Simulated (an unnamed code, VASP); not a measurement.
Two plane-wave programs on MgGe3N

```xyz
5
Lattice="3.5783 0.0000 0.0000 -1.7892 3.0989 0.0000 0.0000 0.0000 8.4270" Properties=species:S:1:pos:R:3 pbc="T T T"
Mg    0.0000    0.0000    0.2245
Ge    0.0000    2.0660    2.5995
Ge    1.7892    1.0330    4.3000
Ge    0.0000    0.0000    5.8376
N     0.0000    2.0660    0.7829
```

Alike in both runs: functional PBE; k mesh 12 × 12 × 4; occupations gaussian, width 0.1 eV; no spin polarisation.

The unnamed code relaxed the structure, and its values are those at the end. VASP's run is a single point on that final structure, the one shown.

```csv
,VASP,unnamed code
version,VASP 6.6.1,unnamed code
potentials or method,"VASP PAW PBE potentials, release 64 (Mg, Ge_d, N)","scalar-relativistic, plane waves, PAW"
plane-wave cutoff (eV),520,420
valence electrons in the cell,49,57
```

The unnamed code gave:

| Property | Result |
| --- | --- |
| gap on the k mesh at the Fermi level (eV) | none |
| pressure (GPa) | 0.0 |
| rms of the force components (eV/Å) | 0.000 |

Task: Which values does VASP return?

Result: gap on the k mesh at the Fermi level (eV): none; pressure (GPa): -0.1; rms of the force components (eV/Å): 0.015.

A gap of «none» marks a metal or a gap that the smearing closes. The functional is the same, so the differences come from potentials, cutoffs and numerics. VASP's potentials hold 49 valence electrons a cell and the unnamed code's 57, so a difference there can come from the potentials and not from the codes.

How long it took:

- unnamed code: 61 s of wall time on 3 threads of an Intel Xeon at 2.5 GHz (Skylake/Cascade Lake), started by `dft run input.yaml --threads 3 --pin off --max-ram 7680MiB --backend cpu --events-out ev --progress --plain --runs-dir out`.

Each run was timed once on a shared host, so it is rough. The unnamed code's time covers its whole relaxation, of 5 steps. The unnamed code was a development build. These times show the scale of the cost.
